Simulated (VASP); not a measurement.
# Mg12ClF23 (a cell with a defect) in VASP: electric field gradients with PBE

Aim: the electric field gradients of Mg12ClF23 (a cell with a defect) with PBE.

All numbers are computed with VASP 6.6.1; they aren't measurements. Logs are shortened: lines on timing, memory, paths and dates and some standing lists are left out, and cuts for length are marked.

### Step 1. The cell of the first run

The cell holds a defect, 36 atoms: a = 6.632 Å, b = 6.632 Å, c = 9.277 Å, α = 90.00°, β = 90.00°, γ = 88.89°.

### Step 2. Electric field gradients, PBE

The input, INCAR:

```
SYSTEM = Mg12ClF23
ALGO = Normal
EDIFF = 1E-8
ENCUT = 520
GGA = PE
ISIF = 2
ISMEAR = -1
LASPH = .TRUE.
LCHARG = .FALSE.
LEFG = .TRUE.
LREAL = Auto
LUSENCCL = .FALSE.
LWAVE = .FALSE.
NBANDS = 120
NELM = 100
PREC = Accurate
SIGMA = 0.01
```

The input, KPOINTS:

```
k-points
0
G
  3 3 2
  0 0 0
```

The input, POSCAR:

```
Mg12ClF23
1.0
    4.6439750000      4.7349530000      0.0000000000
   -4.6439750000      4.7349530000      0.0000000000
    0.0000000000      0.0000000000      9.2769900000
Mg Cl F
12 1 23
Direct
    0.5000000000      0.0000000000      0.1666666667
    0.5000000000      0.0000000000      0.5000000000
    0.5000000000      0.0000000000      0.8333333333
    0.0000000000      0.5000000000      0.1666666667
    0.0000000000      0.5000000000      0.5000000000
    0.0000000000      0.5000000000      0.8333333333
    0.0000000000      0.0000000000      0.0000000000
    0.0000000000      0.0000000000      0.3333333333
    0.0000000000      0.0000000000      0.6666666667
    0.5000000000      0.5000000000      0.0000000000
    0.5000000000      0.5000000000      0.3333333333
    0.5000000000      0.5000000000      0.6666666667
    0.4828240000      0.6969920000      0.1666666667
    0.4828240000      0.6969920000      0.5000000000
    0.4828240000      0.6969920000      0.8333333333
    0.9828240000      0.1969920000      0.1666666667
    0.9828240000      0.1969920000      0.5000000000
    0.9828240000      0.1969920000      0.8333333333
    0.5171760000      0.3030080000      0.1666666667
    0.5171760000      0.3030080000      0.5000000000
    0.5171760000      0.3030080000      0.8333333333
    0.0171760000      0.8030080000      0.1666666667
    0.0171760000      0.8030080000      0.5000000000
    0.0171760000      0.8030080000      0.8333333333
    0.3030080000      0.0171760000      0.0000000000
    0.3030080000      0.0171760000      0.3333333333
    0.3030080000      0.0171760000      0.6666666667
    0.8030080000      0.5171760000      0.0000000000
    0.8030080000      0.5171760000      0.3333333333
    0.8030080000      0.5171760000      0.6666666667
    0.6969920000      0.9828240000      0.0000000000
    0.6969920000      0.9828240000      0.3333333333
    0.6969920000      0.9828240000      0.6666666667
    0.1969920000      0.4828240000      0.0000000000
    0.1969920000      0.4828240000      0.3333333333
    0.1969920000      0.4828240000      0.6666666667
```

Potentials or basis: VASP PAW PBE potentials, release 64 (Mg, Cl, F).

The run is started by

```bash
cat potpaw_PBE.64/Mg/POTCAR potpaw_PBE.64/Cl/POTCAR potpaw_PBE.64/F/POTCAR > POTCAR
mpirun -np 1 vasp_std > vasp.out
```

OUTCAR:

```text
SYSTEM = Mg12ClF23
   EDIFF = 1E-8
   ENCUT = 520
   GGA = PE
   ISIF = 2
   ISMEAR = -1
   LASPH = .TRUE.
   LREAL = Auto
   NELM = 100
   PREC = Accurate

 ion  position               nearest neighbor table
   1  0.500  0.000  0.167-  13 2.02  19 2.02  26 2.03  32 2.03  31 2.03  25 2.03   2 3.09   3 3.09

   2  0.500  0.000  0.500-  14 2.02  20 2.02  26 2.03  27 2.03  32 2.03  33 2.03   1 3.09   3 3.09

   3  0.500  0.000  0.833-  15 2.02  21 2.02  27 2.03  33 2.03  31 2.03  25 2.03   2 3.09   1 3.09
[... 41 lines left out ...]
  35  0.197  0.483  0.333-  11 2.02   4 2.03   5 2.03
  36  0.197  0.483  0.667-  12 2.02   6 2.03   5 2.03

  LATTYP: Found a base centered orthorhombic cell.
 ALAT       =     9.2879500000
 B/A-ratio  =     1.0195905447
 C/A-ratio  =     0.9988199764

  Lattice vectors:

 A1 = (   4.6439750000,  -4.7349530000,   0.0000000000)
 A2 = (   4.6439750000,   4.7349530000,   0.0000000000)
 A3 = (   0.0000000000,   0.0000000000,   9.2769900000)

Analysis of symmetry for initial positions (statically):
=====================================================================
 Subroutine PRICEL returns:
 Original cell was already a primitive cell.

 Routine SETGRP: Setting up the symmetry group for a
 base centered orthorhombic supercell.

 Subroutine GETGRP returns: Found  2 space group operations
 (whereof  1 operations were pure point group operations)
 out of a pool of  8 trial point group operations.

The static configuration has the point symmetry C_1 .
 The point group associated with its full space group is C_1h.

Analysis of symmetry for dynamics (positions and initial velocities):
=====================================================================
 Subroutine PRICEL returns:
 Original cell was already a primitive cell.

 Routine SETGRP: Setting up the symmetry group for a
 base centered orthorhombic supercell.

 Subroutine GETGRP returns: Found  2 space group operations
 (whereof  1 operations were pure point group operations)
 out of a pool of  8 trial point group operations.

The dynamic configuration has the point symmetry C_1 .
 The point group associated with its full space group is C_1h.

 Subroutine INISYM returns: Found  2 space group operations
 (whereof  1 operations are pure point group operations),
 and found     1 'primitive' translations

----------------------------------------------------------------------------------------

                                     Primitive cell

  volume of cell :     407.9835

  direct lattice vectors                    reciprocal lattice vectors
     4.643975000  4.734953000  0.000000000     0.107666385  0.105597669 -0.000000000
    -4.643975000  4.734953000  0.000000000    -0.107666385  0.105597669  0.000000000
     0.000000000  0.000000000  9.276990000     0.000000000 -0.000000000  0.107793584

  length of vectors
     6.632215596  6.632215596  9.276990000     0.150807553  0.150807553  0.107793584

  position of ions in fractional coordinates (direct lattice)
     0.500000000  0.000000000  0.166666667
     0.500000000  0.000000000  0.500000000
     0.500000000  0.000000000  0.833333333
     0.000000000  0.500000000  0.166666667
     0.000000000  0.500000000  0.500000000
     0.000000000  0.500000000  0.833333333
[... 28 lines left out ...]
     0.196992000  0.482824000  0.333333333
     0.196992000  0.482824000  0.666666667

  ion indices of the primitive-cell ions
   primitive index   ion index
                 1           1
                 2           2
                 3           3
                 4           4
                 5           5
                 6           6
[... 28 lines left out ...]
                35          35
                36          36

----------------------------------------------------------------------------------------

 KPOINTS: k-points

Automatic generation of k-mesh.
 Grid dimensions read from file:
 generate k-points for:    3    3    2

 Generating k-lattice:

  Cartesian coordinates                     Fractional coordinates (reciprocal lattice)
     0.035888795  0.035199223 -0.000000000     0.333333333  0.000000000  0.000000000
[... 40 lines left out ...]
   LSORBIT =      F    spin-orbit coupling
   LASPH  =      T    aspherical Exc in radial PAW
   ENCUT  =  520.0 eV  38.22 Ry    6.18 a.u.  12.33 12.33 17.25*2*pi/ulx,y,z
   NELM   =    100;   NELMIN=  2; NELMDL= -5     # of ELM steps
   EDIFF  = 0.1E-07   stopping-criterion for ELM
   LREAL  =      T    real-space projection
   EDIFFG = 0.1E-06   stopping-criterion for IOM
   NSW    =      0    number of steps for IOM
   IBRION =     -1    ionic relax: 0-MD 1-quasi-New 2-CG
   NFREE  =      0    steps in history (QN), initial steepest desc. (CG)
   ISIF   =      2    stress and relaxation
   ISYM   =      2    0-nonsym 1-usesym 2-fastsym
   POTIM  = 0.5000    time-step for ionic-motion
   TEBEG  =    0.0;   TEEND  =   0.0 temperature during run
   PSTRESS=    0.0 pullay stress
   NELECT =     192.0000    total number of electrons
   NUPDOWN=      -1.0000    fix difference up-down
   EMIN   =  10.00;   EMAX   =-10.00  energy-range for DOS
   EFERMI =   0.00;   METHOD = LEGACY
   ISMEAR =    -1;   SIGMA  =   0.01  broadening in eV -4-tet -1-fermi 0-gaus
   EFERMI_NEDOS =   21; number of points for ismear=-14 and -15
   IALGO  =     38    algorithm
   IMIX   =      4    mixing-type and parameters
     AMIX     =   0.40;   BMIX     =  1.00
     AMIX_MAG =   1.60;   BMIX_MAG =  1.00
  volume/ion in A,a.u.               =      11.33        76.48
  Fermi-wavevector in a.u.,A,eV,Ry     =   1.273389  2.406356 22.062106  1.621519
  Thomas-Fermi vector in A             =   2.406215
   LORBIT       =      0    0 simple, 1 ext, 2 COOP (PROOUT), +10 PAW based schemes
   GGA     = PE    functional components
   LHFCALC =     F    Hartree Fock is set to
   AEXX    =    0.0000 exact exchange contribution
   IVDW    =     0    specifies the selected vdW correction
   LEPSILON=     F    determine dielectric tensor
   LRPA    =     F    only Hartree local field effects (RPA)
 non-spin polarized calculation
  energy-cutoff  :      520.00
  volume of cell :      407.98
 maximum number of plane-waves:     11018
 NGX is ok and might be reduce to    50
   NGX = 25   NGY = 25   NGZ = 35

 number of electron     192.0000100 magnetization

 Free energy of the ion-electron system (eV)
  ---------------------------------------------------
  ext. energy  EPLUGINS =         0.00000000
  ---------------------------------------------------
  free energy    TOTEN  =      -183.58025493 eV

  energy without entropy =     -183.58025493  energy(sigma->0) =     -183.58025493

 E-fermi :  -0.5224     XC(G=0):  -9.6451

 val. band max:       -0.7446668539   @ k =   0.0000   0.0000   0.0000
 cond. band min:       5.8179367781   @ k =   0.0000   0.0000   0.0000
 fundamental gap:      6.5626036320
 Fermi energy:        -0.5223517591

 k-point     1 :       0.0000    0.0000    0.0000
  band No.  band energies     occupation
      1     -21.7093      2.00000
      2     -21.4259      2.00000
      3     -21.4096      2.00000
      4     -21.2896      2.00000
      5     -21.2588      2.00000
      6     -21.1778      2.00000
[... 1099 lines left out ...]
    107      10.7877      0.00000
    108      10.9809      0.00000
 [bands above 108 left out]

------------------------ aborting loop because EDIFF is reached ----------------------------------------

  FORCE on cell =-STRESS in cart. coord.  units (eV):
  Direction    XX          YY          ZZ          XY          YZ          ZX
  --------------------------------------------------------------------------------------
  -------------------------------------------------------------------------------------
  Total       10.7481896     10.6769751     11.4839726     -9.7916650      0.0000000      0.0000000
  in kB       42.2088257     41.9291621     45.0982926    -38.4524929      0.0000000      0.0000000
  external PRESSURE =      43.0787601 kB  Pullay stress =       0.0000000 kB

 VOLUME and BASIS-vectors are now :
 -----------------------------------------------------------------------------
  energy-cutoff  :      520.00
  volume of cell :      407.98
      direct lattice vectors                 reciprocal lattice vectors
     4.643975000  4.734953000  0.000000000     0.107666385  0.105597669 -0.000000000
    -4.643975000  4.734953000  0.000000000    -0.107666385  0.105597669  0.000000000
     0.000000000  0.000000000  9.276990000     0.000000000 -0.000000000  0.107793584

 POSITION                                       TOTAL-FORCE (eV/Angst)
 -----------------------------------------------------------------------------------
      2.32199      2.36748      1.54617        -3.377272      3.891484      0.000000
      2.32199      2.36748      4.63849        -0.010215      0.018181      0.029957
      2.32199      2.36748      7.73082        -0.010215      0.018181     -0.029957
     -2.32199      2.36748      1.54617         0.024003     -0.066924      0.000000
     -2.32199      2.36748      4.63849         0.006460     -0.012395      0.004178
     -2.32199      2.36748      7.73082         0.006460     -0.012395     -0.004178
[... 28 lines left out ...]
     -1.32740      3.21890      3.09233        -0.124552     -0.211487      0.137949
     -1.32740      3.21890      6.18466        -0.083104      0.024475      0.000000
 -----------------------------------------------------------------------------------
    total drift:                               -0.002945      0.000652      0.000014

  FREE ENERGIE OF THE ION-ELECTRON SYSTEM (eV)
  ---------------------------------------------------
  free  energy   TOTEN  =      -183.5802549334 eV

  energy  without entropy=     -183.5802549334  energy(sigma->0) =     -183.58025493

 Electric field gradients (V/A^2)
---------------------------------------------------------------------
 ion       V_xx      V_yy      V_zz      V_xy      V_xz      V_yz
---------------------------------------------------------------------
   1      -1.670    -7.049     8.719    22.531    -0.000     0.000
   2       2.454     2.263    -4.717     3.361     0.009     0.007
   3       2.454     2.263    -4.717     3.361    -0.009    -0.007
   4       2.499     2.334    -4.833     3.219    -0.000     0.000
   5       2.486     2.332    -4.817     3.281     0.000    -0.036
   6       2.486     2.332    -4.817     3.281    -0.000     0.036
[... 28 lines left out ...]
  35      -6.698   -10.554    17.252    41.783     0.365     2.680
  36      -8.567    -7.933    16.500    42.961     0.000     0.000
---------------------------------------------------------------------

 Electric field gradients after diagonalization (V/A^2)
 (convention: |V_zz| > |V_xx| > |V_yy|)
----------------------------------------------------------------------
 ion       V_xx      V_yy      V_zz     asymmetry (V_yy - V_xx)/ V_zz
----------------------------------------------------------------------
   1      18.331     8.719   -27.050       0.355
   2      -4.717    -1.004     5.721       0.649
   3      -4.717    -1.004     5.721       0.649
   4      -4.833    -0.803     5.636       0.715
   5      -4.817    -0.873     5.690       0.693
   6      -4.818    -0.873     5.690       0.693
[... 28 lines left out ...]
  35      33.478    17.018   -50.496       0.326
  36      34.712    16.500   -51.212       0.356
----------------------------------------------------------------------

           NMR quadrupolar parameters

 Cq : quadrupolar parameter    Cq=e*Q*V_zz/h
 eta: asymmetry parameters     (V_yy - V_xx)/ V_zz
 Q  : nuclear electric quadrupole moment in mb (millibarn)
----------------------------------------------------------------------
 ion       Cq(MHz)       eta       Q (mb)
----------------------------------------------------------------------
   1      -0.065       0.355       1.000
   2       0.014       0.649       1.000
   3       0.014       0.649       1.000
   4       0.014       0.715       1.000
   5       0.014       0.693       1.000
   6       0.014       0.693       1.000
[... 28 lines left out ...]
  35      -0.122       0.326       1.000
  36      -0.124       0.356       1.000
----------------------------------------------------------------------
```

It took 5.2 min on 1 × NVIDIA H100 80GB with 1 thread of AMD EPYC 7R13 (Zen 3), shared host; peak memory 1.6 GiB.

Results:

| Quantity | Value |
| --- | --- |
| Free energy | -183.5803 eV |
| Pressure | 4.3 GPa |
| Largest force | 5.153 eV/Å |
| Band gap on the k mesh | 6.56 eV |
| Largest electric field gradient by atom | Mg -27.1, +5.7, +5.6, -25.6 (each value once); Cl -22.9; F -50.0, -51.3, -46.6, -51.0, -51.4, -52.0, -51.2, -51.8, -50.5 (each value once) V/Å² |

Forces on the atoms (eV/Å):
```
Mg  -3.377  3.891  0.000
Mg  -0.010  0.018  0.030
Mg  -0.010  0.018 -0.030
Mg   0.024 -0.067  0.000
Mg   0.006 -0.012  0.004
Mg   0.006 -0.012 -0.004
Mg  -0.037  0.016 -0.032
Mg  -0.037  0.016  0.032
Mg  -0.007  0.005  0.000
Mg   2.415 -2.048 -3.628
Mg   2.415 -2.048  3.628
Mg   0.002 -0.001  0.000
Cl  -1.671  0.492  0.000
F    0.066  0.035  0.109
F    0.066  0.035 -0.109
F    0.091  0.020  0.000
F    0.083  0.022  0.003
F    0.083  0.022 -0.003
F    0.373 -0.425  0.000
F   -0.070 -0.034  0.014
F   -0.070 -0.034 -0.014
F   -0.119 -0.053  0.000
F   -0.077 -0.023 -0.007
F   -0.077 -0.023  0.007
F   -0.109  0.015 -0.132
F   -0.109  0.015  0.132
F    0.080 -0.028  0.000
F    0.300  0.053 -0.135
F    0.300  0.053  0.135
F    0.081 -0.021  0.000
F   -0.100  0.239 -0.151
F   -0.100  0.239  0.151
F   -0.077  0.025  0.000
F   -0.125 -0.211 -0.138
F   -0.125 -0.211  0.138
F   -0.083  0.024  0.000
```

Levels at points of the mesh, in eV from the valence-band top:
```csv
k point,band 92,band 93,band 94,band 95,band 96,band 97,band 98,band 99,band 100,band 101
"(0.00, 0.00, 0.00)",-0.74,-0.68,-0.53,-0.48,0.00,6.56,9.10,9.13,10.24,10.44
"(0.00, 0.00, 0.50)",-0.71,-0.66,-0.55,-0.50,-0.01,7.25,7.46,10.42,10.57,10.63
```

Electric field gradients, principal values (V/Å²):
| atom | least | middle | greatest (by size) |
| --- | --- | --- | --- |
| 1 Mg | 8.719 | 18.331 | -27.050 |
| 2 Mg | -1.004 | -4.717 | 5.721 |
| 3 Mg | -1.004 | -4.717 | 5.721 |
| 4 Mg | -0.803 | -4.833 | 5.636 |
| 5 Mg | -0.873 | -4.817 | 5.690 |
| 6 Mg | -0.873 | -4.818 | 5.690 |
| 7 Mg | -0.998 | -4.721 | 5.719 |
| 8 Mg | -0.998 | -4.721 | 5.719 |
| 9 Mg | -0.967 | -4.742 | 5.709 |
| 10 Mg | 11.325 | 14.286 | -25.612 |
| 11 Mg | 11.325 | 14.287 | -25.612 |
| 12 Mg | -0.920 | -4.746 | 5.666 |
| 13 Cl | 4.099 | 18.762 | -22.861 |
| 14 F | 14.519 | 35.525 | -50.043 |
| 15 F | 14.523 | 35.522 | -50.046 |
| 16 F | 16.376 | 34.969 | -51.344 |
| 17 F | 16.536 | 34.769 | -51.304 |
| 18 F | 16.542 | 34.765 | -51.308 |
| 19 F | 19.817 | 26.751 | -46.568 |
| 20 F | 16.234 | 34.749 | -50.983 |
| 21 F | 16.240 | 34.746 | -50.986 |
| 22 F | 16.627 | 34.821 | -51.448 |
| 23 F | 16.684 | 34.596 | -51.280 |
| 24 F | 16.690 | 34.593 | -51.283 |
| 25 F | 16.220 | 35.730 | -51.951 |
| 26 F | 16.226 | 35.727 | -51.954 |
| 27 F | 16.544 | 34.762 | -51.306 |
| 28 F | 16.775 | 33.196 | -49.971 |
| 29 F | 16.781 | 33.193 | -49.974 |
| 30 F | 16.474 | 34.741 | -51.215 |
| 31 F | 16.083 | 35.688 | -51.771 |
| 32 F | 16.089 | 35.685 | -51.774 |
| 33 F | 16.510 | 34.795 | -51.305 |
| 34 F | 17.012 | 33.481 | -50.493 |
| 35 F | 17.018 | 33.478 | -50.496 |
| 36 F | 16.500 | 34.712 | -51.212 |

Caveat: without QUAD_EFG the Cq values of the log hold for a quadrupole moment of 1 mb, not for the nuclei.
